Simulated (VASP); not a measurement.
# Eu (Im-3m) in VASP: a series of runs

Runs on Eu. Level: LDA. Tasks: single point, relaxation of cell and atoms.

Everything below comes from runs of VASP 6.6.1. Logs are shortened: lines on timing, memory, paths and dates and some standing lists are left out, and cuts for length are marked.

### Step 1. The cell of the first run

It takes space group Im-3m (No. 229, cubic). Conventional cell: a = 4.113 Å, b = 4.113 Å, c = 4.113 Å, α = 90.00°, β = 90.00°, γ = 90.00°. Eu (site symmetry m-3m) has 14 Eu at 3.56 to 4.11 Å within 4.7 Å.

### Step 2. Single point, LDA, collinear spin, ferromagnetic start

Input file INCAR:

```
PREC = Accurate
ENCUT = 600
EDIFF = 1E-6
ISMEAR = -1
SIGMA = 0.02
LREAL = F
LASPH = T
NELM = 200
ALGO = Normal
ISIF = 2
LWAVE = F
LCHARG = F
ISPIN = 2
MAGMOM = 7
LORBIT = 11
LMAXMIX = 6
GGA = CA
NBANDS = 18
GGA_COMPAT = F
```

Input file KPOINTS:

```
Automatic mesh
0
Gamma
  6 6 6
```

Input file POSCAR:

```
Eu
1.0
   -2.0565691517      2.0565691517      2.0565691517
    2.0565691517     -2.0565691517      2.0565691517
    2.0565691517      2.0565691517     -2.0565691517
Eu
1
Direct
    0.0000000000      0.0000000000      0.0000000000
```

Potentials or basis: VASP PAW PBE potentials, release 64 (Eu).

Run with:

```console
> cat potpaw_PBE.64/Eu/POTCAR > POTCAR
> mpirun -np 1 vasp_std > vasp.out
```

OUTCAR:

```text
PREC = Accurate
   ENCUT = 600
   EDIFF = 1E-6
   ISMEAR = -1
   LREAL = F
   LASPH = T
   NELM = 200
   ISIF = 2
   ISPIN = 2
   LORBIT = 11
   GGA = CA

 ion  position               nearest neighbor table
   1  0.000  0.000  0.000-

  LATTYP: Found a body centered cubic cell.
 ALAT       =     4.1131383034

  Lattice vectors:

 A1 = (  -2.0565691517,   2.0565691517,   2.0565691517)
 A2 = (   2.0565691517,  -2.0565691517,   2.0565691517)
 A3 = (   2.0565691517,   2.0565691517,  -2.0565691517)

Analysis of symmetry for initial positions (statically):
=====================================================================
 Subroutine PRICEL returns:
 Original cell was already a primitive cell.

 Routine SETGRP: Setting up the symmetry group for a
 body centered cubic supercell.

 Subroutine GETGRP returns: Found 48 space group operations
 (whereof 48 operations were pure point group operations)
 out of a pool of 48 trial point group operations.

The static configuration has the point symmetry O_h .

Analysis of symmetry for dynamics (positions and initial velocities):
=====================================================================
 Subroutine PRICEL returns:
 Original cell was already a primitive cell.

 Routine SETGRP: Setting up the symmetry group for a
 body centered cubic supercell.

 Subroutine GETGRP returns: Found 48 space group operations
 (whereof 48 operations were pure point group operations)
 out of a pool of 48 trial point group operations.

The dynamic configuration has the point symmetry O_h .

Analysis of structural, dynamic, and magnetic symmetry:
=====================================================================
 Subroutine PRICEL returns:
 Original cell was already a primitive cell.

 Routine SETGRP: Setting up the symmetry group for a
 body centered cubic supercell.

 Subroutine GETGRP returns: Found 48 space group operations
 (whereof 48 operations were pure point group operations)
 out of a pool of 48 trial point group operations.

The overall configuration has the point symmetry O_h .

 Subroutine INISYM returns: Found 48 space group operations
 (whereof 48 operations are pure point group operations),
 and found     1 'primitive' translations

----------------------------------------------------------------------------------------

                                     Primitive cell

  volume of cell :      34.7928

[... 93 lines left out ...]
   EFERMI_NEDOS =   21; number of points for ismear=-14 and -15
   IALGO  =     38    algorithm
   IMIX   =      4    mixing-type and parameters
     AMIX     =   0.40;   BMIX     =  1.00
     AMIX_MAG =   1.60;   BMIX_MAG =  1.00
  volume/ion in A,a.u.               =      34.79       234.79
  Fermi-wavevector in a.u.,A,eV,Ry     =   1.289420  2.436651 22.621109  1.662605
  Thomas-Fermi vector in A             =   2.421314
   LORBIT       =     11    0 simple, 1 ext, 2 COOP (PROOUT), +10 PAW based schemes
   GGA     = CA    functional components
   LHFCALC =     F    Hartree Fock is set to
   AEXX    =    0.0000 exact exchange contribution
   IVDW    =     0    specifies the selected vdW correction
   LEPSILON=     F    determine dielectric tensor
   LRPA    =     F    only Hartree local field effects (RPA)
 spin polarized calculation
  energy-cutoff  :      600.00
  volume of cell :       34.79
 maximum number of plane-waves:      1178
   NGX = 15   NGY = 15   NGZ = 15

 number of electron      17.0000001 magnetization       7.2567662

 Free energy of the ion-electron system (eV)
  ---------------------------------------------------
  ext. energy  EPLUGINS =         0.00000000
  ---------------------------------------------------
  free energy    TOTEN  =       -11.40830455 eV

  energy without entropy =      -11.40557537  energy(sigma->0) =      -11.40693996

 E-fermi :   2.6222     XC(G=0):  -9.9219

 val. band max:        2.6202832972   @ k =  -0.3333   0.3333   0.3333
 cond. band min:       2.6229279221   @ k =  -0.3333   0.5000   0.1667
 fundamental gap:      0.0026446248
 Fermi energy:         2.6222437967

 spin component 1

 k-point     1 :       0.0000    0.0000    0.0000
  band No.  band energies     occupation
      1     -38.6631      1.00000
      2     -17.1685      1.00000
      3     -17.1685      1.00000
      4     -17.1685      1.00000
      5      -1.9753      1.00000
      6       2.0017      1.00000
[... 312 lines left out ...]
      4     -17.7362      1.00000
      5       1.0350      1.00000
      6       1.0350      1.00000
[... 10 lines left out ...]
     17       8.9293      0.00000
     18       8.9293      0.00000
 Fermi energy:         2.6222437967

 spin component 2

 k-point     1 :       0.0000    0.0000    0.0000
  band No.  band energies     occupation
      1     -35.8484      1.00000
      2     -14.9633      1.00000
      3     -14.9633      1.00000
      4     -14.9633      1.00000
      5      -1.2099      1.00000
      6       5.4691      0.00000
[... 313 lines left out ...]
      5       1.8050      1.00000
      6       1.8050      1.00000
[... 10 lines left out ...]
     17      10.1853      0.00000
     18      10.1853      0.00000

------------------------ aborting loop because EDIFF is reached ----------------------------------------

  FORCE on cell =-STRESS in cart. coord.  units (eV):
  Direction    XX          YY          ZZ          XY          YZ          ZX
  --------------------------------------------------------------------------------------
  -------------------------------------------------------------------------------------
  Total       -0.0784021     -0.0784021     -0.0784021     -0.0000000      0.0000000      0.0000000
  in kB       -3.6103412     -3.6103412     -3.6103412     -0.0000000      0.0000000      0.0000000
  external PRESSURE =      -3.6103412 kB  Pullay stress =       0.0000000 kB

 VOLUME and BASIS-vectors are now :
 -----------------------------------------------------------------------------
  energy-cutoff  :      600.00
  volume of cell :       34.79
      direct lattice vectors                 reciprocal lattice vectors
    -2.056569152  2.056569152  2.056569152     0.000000000  0.243123359  0.243123359
     2.056569152 -2.056569152  2.056569152     0.243123359  0.000000000  0.243123359
     2.056569152  2.056569152 -2.056569152     0.243123359  0.243123359  0.000000000

 POSITION                                       TOTAL-FORCE (eV/Angst)
 -----------------------------------------------------------------------------------
      0.00000      0.00000      0.00000        -0.000000      0.000000     -0.000000
 -----------------------------------------------------------------------------------
    total drift:                               -0.000000     -0.000000     -0.000000

  FREE ENERGIE OF THE ION-ELECTRON SYSTEM (eV)
  ---------------------------------------------------
  free  energy   TOTEN  =       -11.4083045476 eV

  energy  without entropy=      -11.4055753666  energy(sigma->0) =      -11.40693996

 total charge

# of ion       s       p       d       f       tot
--------------------------------------------------
    1        2.092   5.640   0.402   6.590  14.724

 magnetization (x)

# of ion       s       p       d       f       tot
--------------------------------------------------
    1        0.004  -0.064   0.159   6.584   6.683
```

OSZICAR:

```text
N       E                     dE             d eps       ncg     rms          rms(c)
DAV:   1     0.102367844697E+03    0.10237E+03   -0.71301E+03  1416   0.479E+03
DAV:   2     0.616249389395E+01   -0.96205E+02   -0.85146E+02  1458   0.294E+02
DAV:   3    -0.771823335007E+01   -0.13881E+02   -0.13578E+02  1740   0.105E+02
DAV:   4    -0.918302932725E+01   -0.14648E+01   -0.14548E+01  2218   0.257E+01
DAV:   5    -0.927601344435E+01   -0.92984E-01   -0.92871E-01  1974   0.702E+00    0.287E+01
DAV:   6    -0.121133814351E+02   -0.28374E+01   -0.23065E+00  1534   0.280E+01    0.171E+01
DAV:   7    -0.115625215300E+02    0.55086E+00   -0.24243E+00  1558   0.317E+01    0.155E+01
DAV:   8    -0.114168714256E+02    0.14565E+00   -0.60369E-01  1492   0.169E+01    0.644E+00
DAV:   9    -0.114691985576E+02   -0.52327E-01   -0.26254E-01  1738   0.103E+01    0.686E+00
DAV:  10    -0.114268891230E+02    0.42309E-01   -0.31221E-02  2172   0.264E+00    0.325E+00
DAV:  11    -0.114156998911E+02    0.11189E-01   -0.89486E-03  1700   0.186E+00    0.179E+00
DAV:  12    -0.114090066563E+02    0.66932E-02   -0.97228E-03  1556   0.208E+00    0.642E-01
DAV:  13    -0.114082833440E+02    0.72331E-03   -0.25393E-03  2092   0.935E-01    0.337E-01
DAV:  14    -0.114082847594E+02   -0.14154E-05   -0.35317E-04  2184   0.277E-01    0.183E-01
DAV:  15    -0.114083331475E+02   -0.48388E-04   -0.11469E-04  1936   0.206E-01    0.208E-01
DAV:  16    -0.114083144669E+02    0.18681E-04   -0.29495E-05  2000   0.980E-02    0.613E-02
DAV:  17    -0.114083054551E+02    0.90118E-05   -0.16508E-05  1420   0.861E-02    0.260E-02
DAV:  18    -0.114083045476E+02    0.90747E-06   -0.27698E-06  1190   0.327E-02
   1 F= -.11408305E+02 E0= -.11406940E+02  d E =-.272918E-02  mag=     7.2572
```

It took 65 s on 1 thread of Intel Xeon 8259CL, shared host; peak memory 0.17 GiB.

What came out:

| Item | Value |
| --- | --- |
| Free energy | -11.4083 eV |
| Pressure | -0.4 GPa |
| Net moment | 7.26 μB per cell |
| Site moments | Eu +6.68 μB |
| Valence electrons inside the program's atomic spheres | Eu 14.72 |

Caveat: the k points lie up to 0.36 Å⁻¹ apart; the PAW data sets were made with another functional, which shifts forces and pressure a little; spin-orbit coupling is left out, which moves the levels of the heavy elements; semilocal functionals describe open f shells poorly, which spoils levels, moments and volumes.

### Step 3. Relaxation of cell and atoms, LDA, collinear spin, ferromagnetic start

This run uses another cell than the first one, of 48.86 Å³/atom.

Input file INCAR:

```
SYSTEM = Eu
PREC = Accurate
ENCUT = 600
EDIFF = 1E-7
ISMEAR = -1
SIGMA = 0.02
LREAL = .False.
LASPH = .True.
NELM = 200
ALGO = Normal
ISIF = 3
LWAVE = .False.
LCHARG = .False.
ISPIN = 2
MAGMOM = 7
LORBIT = 11
LMAXMIX = 6
GGA = CA
IBRION = 2
NSW = 80
EDIFFG = -0.01
GGA_COMPAT = .False.
NELMIN = 4
```

Input file KPOINTS:

```
regular mesh
0
Gamma
  6 6 6
  0 0 0
```

Input file POSCAR:

```
Eu
1.0
   -2.3030000000      2.3030000000      2.3030000000
    2.3030000000     -2.3030000000      2.3030000000
    2.3030000000      2.3030000000     -2.3030000000
Eu
1
Direct
    0.0000000000      0.0000000000      0.0000000000
```

Potentials or basis: VASP PAW PBE potentials, release 64 (Eu).

Run with:

```console
> cat potpaw_PBE.64/Eu/POTCAR > POTCAR
> mpirun -np 1 vasp_std > vasp.out
```

Wall time 15 min (1 thread of Intel Xeon 8259CL, shared host); peak memory 0.21 GiB.

The run converged. Its results:

```yaml
Free_energy: -11.4124 eV
Relaxed_volume: 34.19 Å³/atom
Relaxed_cell: a = 3.541 Å, b = 3.541 Å, c = 3.541 Å, α = 109.47°, β = 109.47°, γ = 109.47°
Space_group_after_relaxing_to_0.1_Å: Im-3m (No. 229)
Energy_gained_by_relaxing: 234.9 meV/atom
Ionic_steps: 21
Pressure_after_relaxing: 0.0 GPa
Net_moment: 7.24 μB per cell
Site_moments: Eu +6.67 μB
Valence_electrons_inside_the_program's_atomic_spheres: Eu 14.73
```

Step by step:
```
step  energy change (eV)  largest force (eV/Å)  pressure (GPa)  volume (Å³)
   1              0.0000                0.0000           -3.76        48.86
   2             -0.1634                0.0000           -2.88        41.19
   3             -0.2329                0.0000           -0.67        35.33
   4             -0.2348                0.0000            0.38        33.96
   5             -0.2349                0.0000           -0.13        34.44
   6             -0.2349                0.0000           -0.18        34.43
   7             -0.2349                0.0000           -0.10        34.42
   8             -0.2349                0.0000           -0.11        34.42
   9             -0.2349                0.0000           -0.13        34.42
  10             -0.2349                0.0000           -0.15        34.42
  11             -0.2349                0.0000           -0.16        34.42
  12             -0.2349                0.0000           -0.19        34.41
  13             -0.2349                0.0000           -0.26        34.40
  14             -0.2349                0.0000           -0.37        34.38
  15             -0.2349                0.0000           -0.08        34.34
  16             -0.2349                0.0000           -0.20        34.33
  17             -0.2349                0.0000           -0.05        34.30
  18             -0.2349                0.0000           -0.14        34.29
  19             -0.2349                0.0000           -0.25        34.28
  20             -0.2349                0.0000           -0.43        34.25
  21             -0.2349                0.0000            0.04        34.19
```

Final structure:
```
CELL_PARAMETERS angstrom
-2.04456 2.04456 2.04456
2.04456 -2.04456 2.04456
2.04456 2.04456 -2.04456
ATOMIC_POSITIONS crystal
Eu 0.00000 0.00000 0.00000
```

Levels at points of the mesh, in eV from the Fermi level:
Spin up:
```csv
k point,band 10,band 11,band 12,band 13,band 14,band 15
"(0.00, 0.00, 0.00)",-0.36,-0.36,-0.30,1.84,1.84,1.84
"(0.50, 0.00, 0.00)",-0.39,-0.37,-0.33,0.15,1.71,4.00
"(0.50, 0.50, 0.50)",-0.53,-0.32,-0.32,-0.32,6.28,6.28
```
Spin down:
```csv
k point,band 1,band 2,band 3,band 4,band 5,band 6,band 7,band 8,band 9,band 10
"(0.00, 0.00, 0.00)",-38.47,-17.55,-17.55,-17.55,-3.84,2.87,2.87,2.87,3.46,3.46
"(0.50, 0.00, 0.00)",-38.36,-18.60,-17.88,-17.57,-1.26,1.05,2.36,3.42,3.76,3.87
"(0.50, 0.50, 0.50)",-38.28,-18.26,-18.26,-18.26,-0.86,-0.86,3.63,3.64,3.64,3.64
```

Caveat: the volume moved by over 15 % at a fixed basis, so the end points are rough; the PAW data sets were made with another functional, which shifts forces and pressure a little; spin-orbit coupling is left out, which moves the levels of the heavy elements; semilocal functionals describe open f shells poorly, which spoils levels, moments and volumes. Zero-point motion and thermal expansion aren't in these numbers.
